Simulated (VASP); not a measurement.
# CsPbBr3 (Pm-3m) in VASP: single point with PBEsol

Aim: the single point of CsPbBr3 with PBEsol.

Program: VASP 6.6.1. These are calculated values, not measurements. Logs are shortened: lines on timing, memory, paths and dates and some standing lists are left out, and cuts for length are marked.

### Step 1. The cell of the first run

Symmetry: Pm-3m, No. 221, cubic system. The conventional cell has a = 5.859 Å, b = 5.859 Å, c = 5.859 Å, α = 90.00°, β = 90.00°, γ = 90.00°. Cs (site symmetry m-3m) has 12 Br at 4.14 Å and 8 Pb at 5.07 Å within 5.4 Å. Pb (site symmetry m-3m) has 6 Br at 2.93 Å within 3.9 Å. Br (site symmetry 4/mmm) has 2 Pb at 2.93 Å within 3.9 Å.

### Step 2. Single point, PBEsol

Contents of INCAR:

```
SYSTEM = CsPbBr3
  PREC = Accurate
  ENCUT = 500
  EDIFF = 1E-6
  ISMEAR = 0
  SIGMA = 0.01
  LREAL = .False.
  LASPH = .True.
  NELM = 120
  ALGO = Normal
  ISIF = 2
  LWAVE = .False.
  LCHARG = .False.
  GGA = PS
  NBANDS = 30
  GGA_COMPAT = .False.
```

Contents of KPOINTS:

```
Automatic mesh
0
Gamma
  4 4 4
  0 0 0
```

Contents of POSCAR:

```
CsPbBr3
1.0
    5.8586739832      0.0000000000      0.0000000000
    0.0000000000      5.8586739832      0.0000000000
    0.0000000000      0.0000000000      5.8586739832
Cs Pb Br
1 1 3
Direct
    0.5000000000      0.5000000000      0.5000000000
    0.0000000000      0.0000000000      0.0000000000
    0.5000000000      0.0000000000      0.0000000000
    0.0000000000      0.5000000000      0.0000000000
    0.0000000000      0.0000000000      0.5000000000
```

Potentials or basis: VASP PAW PBE potentials, release 64 (Cs_sv, Pb_d, Br).

On the command line:

```console
cat potpaw_PBE.64/Cs_sv/POTCAR potpaw_PBE.64/Pb_d/POTCAR potpaw_PBE.64/Br/POTCAR > POTCAR
mpirun -np 1 vasp_std > vasp.out
```

OUTCAR:

```text
SYSTEM = CsPbBr3
   PREC = Accurate
   ENCUT = 500
   EDIFF = 1E-6
   ISMEAR = 0
   LREAL = .False.
   LASPH = .True.
   NELM = 120
   ISIF = 2
   GGA = PS

 ion  position               nearest neighbor table
   1  0.500  0.500  0.500-
   2  0.000  0.000  0.000-   3 2.93   4 2.93   5 2.93   5 2.93   4 2.93   3 2.93
   3  0.500  0.000  0.000-   2 2.93   2 2.93
   4  0.000  0.500  0.000-   2 2.93   2 2.93
   5  0.000  0.000  0.500-   2 2.93   2 2.93

  LATTYP: Found a simple cubic cell.
 ALAT       =     5.8586739832

  Lattice vectors:

 A1 = (   5.8586739832,   0.0000000000,   0.0000000000)
 A2 = (   0.0000000000,   5.8586739832,   0.0000000000)
 A3 = (   0.0000000000,   0.0000000000,   5.8586739832)

Analysis of symmetry for initial positions (statically):
=====================================================================
 Subroutine PRICEL returns:
 Original cell was already a primitive cell.

 Routine SETGRP: Setting up the symmetry group for a
 simple cubic supercell.

 Subroutine GETGRP returns: Found 48 space group operations
 (whereof 48 operations were pure point group operations)
 out of a pool of 48 trial point group operations.

The static configuration has the point symmetry O_h .

Analysis of symmetry for dynamics (positions and initial velocities):
=====================================================================
 Subroutine PRICEL returns:
 Original cell was already a primitive cell.

 Routine SETGRP: Setting up the symmetry group for a
 simple cubic supercell.

 Subroutine GETGRP returns: Found 48 space group operations
 (whereof 48 operations were pure point group operations)
 out of a pool of 48 trial point group operations.

The dynamic configuration has the point symmetry O_h .

 Subroutine INISYM returns: Found 48 space group operations
 (whereof 48 operations are pure point group operations),
 and found     1 'primitive' translations

----------------------------------------------------------------------------------------

                                     Primitive cell

  volume of cell :     201.0935

  direct lattice vectors                    reciprocal lattice vectors
     5.858673983  0.000000000  0.000000000     0.170687088  0.000000000  0.000000000
     0.000000000  5.858673983  0.000000000     0.000000000  0.170687088  0.000000000
[... 76 lines left out ...]
   EDIFF  = 0.1E-05   stopping-criterion for ELM
   LREAL  =      F    real-space projection
   EDIFFG = 0.1E-04   stopping-criterion for IOM
   NSW    =      0    number of steps for IOM
   IBRION =     -1    ionic relax: 0-MD 1-quasi-New 2-CG
   NFREE  =      0    steps in history (QN), initial steepest desc. (CG)
   ISIF   =      2    stress and relaxation
   ISYM   =      2    0-nonsym 1-usesym 2-fastsym
   POTIM  = 0.5000    time-step for ionic-motion
   TEBEG  =    0.0;   TEEND  =   0.0 temperature during run
   PSTRESS=    0.0 pullay stress
   NELECT =      44.0000    total number of electrons
   NUPDOWN=      -1.0000    fix difference up-down
   EMIN   =  10.00;   EMAX   =-10.00  energy-range for DOS
   EFERMI =   0.00;   METHOD = LEGACY
   ISMEAR =     0;   SIGMA  =   0.01  broadening in eV -4-tet -1-fermi 0-gaus
   EFERMI_NEDOS =   21; number of points for ismear=-14 and -15
   IALGO  =     38    algorithm
   IMIX   =      4    mixing-type and parameters
     AMIX     =   0.40;   BMIX     =  1.00
     AMIX_MAG =   1.60;   BMIX_MAG =  1.00
  volume/ion in A,a.u.               =      40.22       271.41
  Fermi-wavevector in a.u.,A,eV,Ry     =   0.986491  1.864197 13.240703  0.973164
  Thomas-Fermi vector in A             =   2.117875
   LORBIT       =      0    0 simple, 1 ext, 2 COOP (PROOUT), +10 PAW based schemes
   GGA     = PS    functional components
   LHFCALC =     F    Hartree Fock is set to
   AEXX    =    0.0000 exact exchange contribution
   IVDW    =     0    specifies the selected vdW correction
   LEPSILON=     F    determine dielectric tensor
   LRPA    =     F    only Hartree local field effects (RPA)
 non-spin polarized calculation
 Gauss-broadening in eV      SIGMA  =   0.01
  energy-cutoff  :      500.00
  volume of cell :      201.09
 maximum number of plane-waves:      5137
 NGX is ok and might be reduce to    48
   NGX = 21   NGY = 21   NGZ = 21

 number of electron      44.0000003 magnetization

 Free energy of the ion-electron system (eV)
  ---------------------------------------------------
  ext. energy  EPLUGINS =         0.00000000
  ---------------------------------------------------
  free energy    TOTEN  =       -16.77208448 eV

  energy without entropy =      -16.77208448  energy(sigma->0) =      -16.77208448

 E-fermi :   1.3928     XC(G=0):  -7.8427

 val. band max:        1.2754379477   @ k =   0.5000   0.5000   0.5000
 cond. band min:       2.6715223741   @ k =   0.5000   0.5000   0.5000
 fundamental gap:      1.3960844265
 Fermi energy:         1.3927926346

 k-point     1 :       0.0000    0.0000    0.0000
  band No.  band energies     occupation
      1     -20.2031      2.00000
      2     -15.5896      2.00000
      3     -15.5896      2.00000
      4     -15.4133      2.00000
      5     -15.4133      2.00000
      6     -15.4133      2.00000
[... 319 lines left out ...]
     29       6.3661      0.00000
     30       7.6296      0.00000

------------------------ aborting loop because EDIFF is reached ----------------------------------------

  FORCE on cell =-STRESS in cart. coord.  units (eV):
  Direction    XX          YY          ZZ          XY          YZ          ZX
  --------------------------------------------------------------------------------------
  -------------------------------------------------------------------------------------
  Total        0.3236481      0.3236481      0.3236481      0.0000000     -0.0000000      0.0000000
  in kB        2.5786098      2.5786098      2.5786098      0.0000000     -0.0000000      0.0000000
  external PRESSURE =       2.5786098 kB  Pullay stress =       0.0000000 kB

 VOLUME and BASIS-vectors are now :
 -----------------------------------------------------------------------------
  energy-cutoff  :      500.00
  volume of cell :      201.09
      direct lattice vectors                 reciprocal lattice vectors
     5.858673983  0.000000000  0.000000000     0.170687088  0.000000000  0.000000000
     0.000000000  5.858673983  0.000000000     0.000000000  0.170687088  0.000000000
     0.000000000  0.000000000  5.858673983     0.000000000  0.000000000  0.170687088

 POSITION                                       TOTAL-FORCE (eV/Angst)
 -----------------------------------------------------------------------------------
      2.92934      2.92934      2.92934         0.000000      0.000000      0.000000
      0.00000      0.00000      0.00000         0.000000      0.000000      0.000000
      2.92934      0.00000      0.00000         0.000000      0.000000      0.000000
      0.00000      2.92934      0.00000         0.000000      0.000000      0.000000
      0.00000      0.00000      2.92934         0.000000      0.000000      0.000000
 -----------------------------------------------------------------------------------
    total drift:                                0.000000     -0.000000      0.000000

  FREE ENERGIE OF THE ION-ELECTRON SYSTEM (eV)
  ---------------------------------------------------
  free  energy   TOTEN  =       -16.7720844772 eV

  energy  without entropy=      -16.7720844772  energy(sigma->0) =      -16.77208448
```

Run time: 64 s. Hardware: 1 thread of Intel Xeon (Emerald Rapids), shared host; peak memory 0.34 GiB.

What came out:

```
Free energy            : -16.7721 eV
Pressure               : 0.3 GPa
Band gap on the k mesh : 1.40 eV
```

Caveat: the PAW data sets were made with another functional, which shifts forces and pressure a little; spin-orbit coupling is left out, which moves the levels of the heavy elements. A k mesh can miss the band edges.
